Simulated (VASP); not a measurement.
Input of a VASP 6.6.1 run:

File POSCAR:

```
YCuF4
1.0
   -2.6816097077      2.6816097077      2.5355149805
    2.6816097077     -2.6816097077      2.5355149805
    2.6816097077      2.6816097077     -2.5355149805
Y Cu F
1 1 4
Direct
    0.0000000000      0.0000000000      0.0000000000
    0.7500000000      0.2500000000      0.5000000000
    0.1164214860      0.5459030576      1.0187537422
    0.5271493153      0.0976677437     -0.0187537422
    0.9023322563      0.8835785140      0.4294815716
    0.4540969424      0.4728506847      0.5705184284
```

INCAR.step1

```
PREC     = Accurate       # precision mode
ENCUT    = 660            # plane-wave cutoff, eV
ISMEAR   = -1             # smearing method
SIGMA    = 0.03           # smearing width, eV
LREAL    = F              # projectors in reciprocal space
LASPH    = T              # aspherical terms in the spheres
NELM     = 120            # most SCF steps
NBANDS   = 34             # bands
GGA      = PE             # functional
ALGO     = Normal         # electronic algorithm
EDIFF    = 1E-5           # SCF threshold, eV
LWAVE    = T              # write WAVECAR
LCHARG   = F              # write CHGCAR
GGA_COMPAT= F
```

Contents of INCAR.step2:

```
PREC     = Accurate       # precision mode
ENCUT    = 660            # plane-wave cutoff, eV
EDIFF    = 1E-6           # SCF threshold, eV
ISMEAR   = -1             # smearing method
SIGMA    = 0.03           # smearing width, eV
LREAL    = F              # projectors in reciprocal space
LASPH    = T              # aspherical terms in the spheres
NELM     = 120            # most SCF steps
ALGO     = Normal         # electronic algorithm
ISIF     = 2              # what is computed and relaxed
LWAVE    = F              # write WAVECAR
LCHARG   = F              # write CHGCAR
METAGGA  = R2SCAN         # meta-GGA
LMIXTAU  = T            
LUSE_VDW = T            
IVDW_NL  = 2            
BPARAM   = 11.95        
CPARAM   = 0.0093       
NBANDS   = 34             # bands
ISTART   = 1            
GGA_COMPAT= F
```

KPOINTS

```
regular mesh
0
Gamma
  6 6 6
```

Potentials or basis: VASP PAW PBE potentials, release 64 (Y_sv, Cu, F).

Command:

```console
$ cat potpaw_PBE.64/Y_sv/POTCAR potpaw_PBE.64/Cu/POTCAR potpaw_PBE.64/F/POTCAR > POTCAR
$ cp INCAR.step1 INCAR
$ mpirun -np 1 vasp_std > vasp.out
$ cp INCAR.step2 INCAR
$ mpirun -np 1 vasp_std > vasp.out
```

Q: What does it give for the band gap on the k mesh?

A: 1.72 eV (least direct gap 2.07 eV).

Q: Estimate the largest force.

A: 0.045 eV/Å.

Forces in eV/Å, atoms in the order of the input:
```
Y    0.000  0.000  0.000
Cu   0.000  0.000  0.000
F    0.024  0.035  0.013
F   -0.024 -0.035  0.013
F   -0.035  0.024 -0.013
F    0.035 -0.024 -0.013
```

Caveat: the PAW data sets were made with another functional, which shifts forces and pressure a little. A k mesh can miss the band edges.

The VASP run behind this (6 atoms in its input) took 12 min (wall time) on one MPI rank of virtual AMD Turin. The host was shared, so the time is rough.
